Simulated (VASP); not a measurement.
# WS2 in VASP: single point with PBEsol+D3(BJ)

Aim: the single point of WS2 with PBEsol+D3(BJ).

Everything below comes from runs of VASP 6.6.1. Logs are shortened: lines on timing, memory, paths and dates and some standing lists are left out, and cuts for length are marked.

### 1 The cell of the first run

The cell holds a slab with vacuum, 3 atoms: a = 3.126 Å, b = 3.126 Å, c = 24.970 Å, α = 90.00°, β = 90.00°, γ = 120.00°.

### 2 Single point, PBEsol+D3(BJ)

INCAR reads:

```
ALGO     = Normal         # electronic algorithm
DIPOL    = 0.5 0.5 0.644
EDIFF    = 1E-6           # SCF threshold, eV
ENCUT    = 400            # plane-wave cutoff, eV
GGA      = PS             # functional
GGA_COMPAT= False        
IDIPOL   = 3            
ISIF     = 2              # what is computed and relaxed
ISMEAR   = 0              # smearing method
IVDW     = 12             # dispersion correction
LASPH    = True           # aspherical terms in the spheres
LCHARG   = True           # write CHGCAR
LDIPOL   = True         
LELF     = True           # ELF
LREAL    = False          # projectors in reciprocal space
LVACPOTAV= True         
LVHAR    = True         
LWAVE    = False          # write WAVECAR
NBANDS   = 20             # bands
NELM     = 120            # most SCF steps
NELMDL   = -8           
PREC     = Accurate       # precision mode
SIGMA    = 0.04           # smearing width, eV
```

KPOINTS reads:

```
k-points
0
Gamma
  12 12 1
```

POSCAR reads:

```
WS2
1.0
    3.1257825885      0.0000000000      0.0000000000
   -1.5628912943      2.7070071284      0.0000000000
    0.0000000000      0.0000000000     24.9702564757
S W
2 1
Direct
    0.6666666667      0.3333333333      0.5796412302
    0.6666666667      0.3333333333      0.7068410793
    0.0000000000      1.0000000000      0.6441146835
```

Potentials or basis: VASP PAW PBE potentials, release 64 (S, W_sv).

Launch:

```console
$ cat potpaw_PBE.64/S/POTCAR potpaw_PBE.64/W_sv/POTCAR > POTCAR
$ mpirun -np 1 vasp_std > vasp.out
```

OUTCAR:

```text
EDIFF = 1E-6
   ENCUT = 400
   GGA = PS
   ISIF = 2
   ISMEAR = 0
   IVDW = 12
   LASPH = True
   LREAL = False
   NELM = 120
   NELMDL = -8
   PREC = Accurate
 IVDW          = 12

 ion  position               nearest neighbor table
   1  0.667  0.333  0.580-   3 2.42   3 2.42   3 2.42
   2  0.667  0.333  0.707-   3 2.39   3 2.39   3 2.39
   3  0.000  0.000  0.644-   2 2.39   2 2.39   2 2.39   1 2.42   1 2.42   1 2.42

  LATTYP: Found a hexagonal cell.
 ALAT       =     3.1257825885
 C/A-ratio  =     7.9884815302

  Lattice vectors:

 A1 = (   3.1257825885,   0.0000000000,   0.0000000000)
 A2 = (  -1.5628912943,   2.7070071284,   0.0000000000)
 A3 = (   0.0000000000,   0.0000000000,  24.9702564757)

Analysis of symmetry for initial positions (statically):
=====================================================================
 Subroutine PRICEL returns:
 Original cell was already a primitive cell.

 Routine SETGRP: Setting up the symmetry group for a
 hexagonal supercell.

 Subroutine GETGRP returns: Found  6 space group operations
 (whereof  6 operations were pure point group operations)
 out of a pool of 24 trial point group operations.

The static configuration has the point symmetry C_3v.

Analysis of symmetry for dynamics (positions and initial velocities):
=====================================================================
 Subroutine PRICEL returns:
 Original cell was already a primitive cell.

 Routine SETGRP: Setting up the symmetry group for a
 hexagonal supercell.

 Subroutine GETGRP returns: Found  6 space group operations
 (whereof  6 operations were pure point group operations)
 out of a pool of 24 trial point group operations.

The dynamic configuration has the point symmetry C_3v.

 Subroutine INISYM returns: Found  6 space group operations
 (whereof  6 operations are pure point group operations),
 and found     1 'primitive' translations

----------------------------------------------------------------------------------------

                                     Primitive cell

  volume of cell :     211.2862

  direct lattice vectors                    reciprocal lattice vectors
     3.125782588  0.000000000  0.000000000     0.319919883  0.184705831  0.000000000
    -1.562891294  2.707007128  0.000000000     0.000000000  0.369411661  0.000000000
     0.000000000  0.000000000 24.970256476     0.000000000  0.000000000  0.040047646

  length of vectors
     3.125782588  3.125782589 24.970256476     0.369411661  0.369411661  0.040047646

  position of ions in fractional coordinates (direct lattice)
     0.666666667  0.333333333  0.579641230
     0.666666667  0.333333333  0.706841079
     0.000000000  0.000000000  0.644114683

  ion indices of the primitive-cell ions
   primitive index   ion index
                 1           1
                 2           2
                 3           3

----------------------------------------------------------------------------------------

 KPOINTS: k-points

Automatic generation of k-mesh.
 Grid dimensions read from file:
 generate k-points for:   12   12    1

 Generating k-lattice:

  Cartesian coordinates                     Fractional coordinates (reciprocal lattice)
     0.026659990  0.015392153  0.000000000     0.083333333  0.000000000  0.000000000
     0.000000000  0.030784305  0.000000000     0.000000000  0.083333333  0.000000000
     0.000000000  0.000000000  0.040047646     0.000000000  0.000000000  1.000000000

  Length of vectors
     0.030784305  0.030784305  0.040047646

  Shift w.r.t. Gamma in fractional coordinates (k-lattice)
     0.000000000  0.000000000  0.000000000

 Subroutine IBZKPT returns following result:
 ===========================================

 Found     19 irreducible k-points:

 Following reciprocal coordinates:
            Coordinates               Weight
  0.000000  0.000000  0.000000      1.000000
  0.083333 -0.000000  0.000000      6.000000
  0.166667 -0.000000  0.000000      6.000000
  0.250000 -0.000000  0.000000      6.000000
  0.333333  0.000000  0.000000      6.000000
  0.416667 -0.000000  0.000000      6.000000
[... 11 lines left out ...]
  0.333333  0.250000  0.000000     12.000000
  0.333333  0.333333  0.000000      2.000000
   k-points           NKPTS =     19   k-points in BZ     NKDIM =     19   number of bands    NBANDS=     20
   number of dos      NEDOS =    301   number of ions     NIONS =      3
   total plane-waves  NPLWV =  67200
   dimension x,y,z NGX =    20 NGY =   20 NGZ =  168
   dimension x,y,z NGXF=    40 NGYF=   40 NGZF=  336
   ions per type =               2   1
   NGX,Y,Z   is equivalent  to a cutoff of  10.64, 10.64, 11.19 a.u.
   NGXF,Y,Z  is equivalent  to a cutoff of  21.27, 21.27, 22.37 a.u.
 SYSTEM =  unknown system
   PREC   = accura    normal or accurate (medium, high low for compatibility)
   ISTART =      0    job   : 0-new  1-cont  2-samecut
   ICHARG =      2    charge: 1-file 2-atom 10-const
   ISPIN  =      1    spin polarized calculation?
   LNONCOLLINEAR =      F non collinear calculations
   LSORBIT =      F    spin-orbit coupling
   LASPH  =      T    aspherical Exc in radial PAW
   ENCUT  =  400.0 eV  29.40 Ry    5.42 a.u.   5.10  5.10 40.72*2*pi/ulx,y,z
   NELM   =    120;   NELMIN=  2; NELMDL= -8     # of ELM steps
   EDIFF  = 0.1E-05   stopping-criterion for ELM
   LREAL  =      F    real-space projection
   EDIFFG = 0.1E-04   stopping-criterion for IOM
   NSW    =      0    number of steps for IOM
   IBRION =     -1    ionic relax: 0-MD 1-quasi-New 2-CG
   NFREE  =      0    steps in history (QN), initial steepest desc. (CG)
   ISIF   =      2    stress and relaxation
   ISYM   =      2    0-nonsym 1-usesym 2-fastsym
   POTIM  = 0.5000    time-step for ionic-motion
   TEBEG  =    0.0;   TEEND  =   0.0 temperature during run
   PSTRESS=    0.0 pullay stress
   NELECT =      26.0000    total number of electrons
   NUPDOWN=      -1.0000    fix difference up-down
   EMIN   =  10.00;   EMAX   =-10.00  energy-range for DOS
   EFERMI =   0.00;   METHOD = LEGACY
   ISMEAR =     0;   SIGMA  =   0.04  broadening in eV -4-tet -1-fermi 0-gaus
   EFERMI_NEDOS =   21; number of points for ismear=-14 and -15
   IALGO  =     38    algorithm
   IMIX   =      4    mixing-type and parameters
     AMIX     =   0.40;   BMIX     =  1.00
     AMIX_MAG =   1.60;   BMIX_MAG =  1.00
  volume/ion in A,a.u.               =      70.43       475.28
  Fermi-wavevector in a.u.,A,eV,Ry     =   0.814283  1.538772  9.021443  0.663057
  Thomas-Fermi vector in A             =   1.924162
   LORBIT       =      0    0 simple, 1 ext, 2 COOP (PROOUT), +10 PAW based schemes
   GGA     = PS    functional components
   LHFCALC =     F    Hartree Fock is set to
   AEXX    =    0.0000 exact exchange contribution
   IVDW    =    12    specifies the selected vdW correction
   LEPSILON=     F    determine dielectric tensor
   LRPA    =     F    only Hartree local field effects (RPA)
 non-spin polarized calculation
 Gauss-broadening in eV      SIGMA  =   0.04
  energy-cutoff  :      400.00
  volume of cell :      211.29
 maximum number of plane-waves:      3873
   NGX = 11   NGY = 11   NGZ = 81

 dipolmoment           0.000000      0.000000     -0.001273 electrons x Angstroem

 number of electron      26.0000008 magnetization

 dipolmoment           0.000000      0.000000      0.001075 electrons x Angstroem

 Free energy of the ion-electron system (eV)
  ---------------------------------------------------
  ext. energy  EPLUGINS =         0.00000000
  ---------------------------------------------------
  free energy    TOTEN  =       -25.23199360 eV

  energy without entropy =      -25.23199360  energy(sigma->0) =      -25.23199360

 E-fermi :  -2.1021     XC(G=0):  -3.1734

 val. band max:       -2.5322827399   @ k =   0.3333   0.3333   0.0000
 cond. band min:      -0.6088026376   @ k =   0.1667   0.1667   0.0000
 fundamental gap:      1.9234801023
 Fermi energy:        -2.1021357056

 k-point     1 :       0.0000    0.0000    0.0000
  band No.  band energies     occupation
      1     -76.4408      2.00000
      2     -40.7277      2.00000
      3     -40.5054      2.00000
      4     -40.5054      2.00000
      5     -17.4430      2.00000
      6     -15.8117      2.00000
[... 12 lines left out ...]
     19       2.8384      0.00000
     20       3.1374      0.00000

 k-point     2 :       0.0833   -0.0000    0.0000
  band No.  band energies     occupation
      1     -76.4393      2.00000
      2     -40.7228      2.00000
      3     -40.5331      2.00000
      4     -40.5118      2.00000
      5     -17.3198      2.00000
      6     -15.7634      2.00000
[... 12 lines left out ...]
     19       2.9831      0.00000
     20       3.3906      0.00000

 k-point     3 :       0.1667   -0.0000    0.0000
  band No.  band energies     occupation
      1     -76.4353      2.00000
      2     -40.7091      2.00000
      3     -40.6082      2.00000
      4     -40.5293      2.00000
      5     -16.9681      2.00000
      6     -15.6257      2.00000
[... 12 lines left out ...]
     19       3.4014      0.00000
     20       3.8567      0.00000

 k-point     4 :       0.2500   -0.0000    0.0000
  band No.  band energies     occupation
      1     -76.4299      2.00000
      2     -40.7093      2.00000
      3     -40.6902      2.00000
      4     -40.5530      2.00000
      5     -16.4427      2.00000
      6     -15.4219      2.00000
[... 314 lines left out ...]
 k-point    18 :       0.3333    0.2500    0.0000
  band No.  band energies     occupation
      1     -76.4170      2.00000
      2     -40.8371      2.00000
      3     -40.7174      2.00000
      4     -40.6458      2.00000
      5     -14.8899      2.00000
      6     -14.7607      2.00000
[... 12 lines left out ...]
     19       5.3009      0.00000
     20       6.6448      0.00000

 k-point    19 :       0.3333    0.3333    0.0000
  band No.  band energies     occupation
      1     -76.4162      2.00000
      2     -40.8044      2.00000
      3     -40.7670      2.00000
      4     -40.6433      2.00000
      5     -14.8058      2.00000
      6     -14.6886      2.00000
[... 12 lines left out ...]
     19       4.7224      0.00000
     20       6.8246      0.00000

------------------------ aborting loop because EDIFF is reached ----------------------------------------

 Edisp (eV)   -0.75414

 E8    (eV) :    -0.5083

  FORCE on cell =-STRESS in cart. coord.  units (eV):
  Direction    XX          YY          ZZ          XY          YZ          ZX
  --------------------------------------------------------------------------------------
  -------------------------------------------------------------------------------------
  Total      -0.39373    -0.39373    -1.00105     0.00000     0.00000    -0.00000
  in kB      -2.98566    -2.98566    -7.59091     0.00000     0.00000    -0.00000
  external pressure =       -4.52 kB  Pullay stress =        0.00 kB

 VOLUME and BASIS-vectors are now :
 -----------------------------------------------------------------------------
  energy-cutoff  :      400.00
  volume of cell :      211.29
      direct lattice vectors                 reciprocal lattice vectors
     3.125782588  0.000000000  0.000000000     0.319919883  0.184705831  0.000000000
    -1.562891294  2.707007128  0.000000000     0.000000000  0.369411661  0.000000000
     0.000000000  0.000000000 24.970256476     0.000000000  0.000000000  0.040047646

 POSITION                                       TOTAL-FORCE (eV/Angst)
 -----------------------------------------------------------------------------------
      1.56289      0.90234     14.47379        -0.000000      0.000000      0.660949
      1.56289      0.90234     17.65000         0.000000      0.000000      0.058098
      0.00000      0.00000     16.08371        -0.000000     -0.000000     -0.719047
 -----------------------------------------------------------------------------------
    total drift:                                0.000000     -0.000000      0.000390

  FREE ENERGIE OF THE ION-ELECTRON SYSTEM (eV)
  ---------------------------------------------------
  free  energy   TOTEN  =       -25.9861351464 eV

  energy  without entropy=      -25.9861351464  energy(sigma->0) =      -25.98613515

 vacuum level on the upper side and lower side of the slab         3.138         3.115
```

Run time: 1.7 min. Hardware: 1 thread of Intel Xeon (Emerald Rapids), shared host; peak memory 0.26 GiB.

What came out:

```
Free energy                : -25.9861 eV
Largest force              : 0.719 eV/Å
Band gap on the k mesh     : 1.92 eV (least direct gap 2.07 eV)
Dispersion energy per atom : -0.251 eV
```

Forces on the atoms (eV/Å):
```
S    0.000  0.000  0.661
S    0.000  0.000  0.058
W    0.000  0.000 -0.719
```

Caveat: the PAW data sets were made with another functional, which shifts forces and pressure a little; spin-orbit coupling is left out, which moves the levels of the heavy elements.
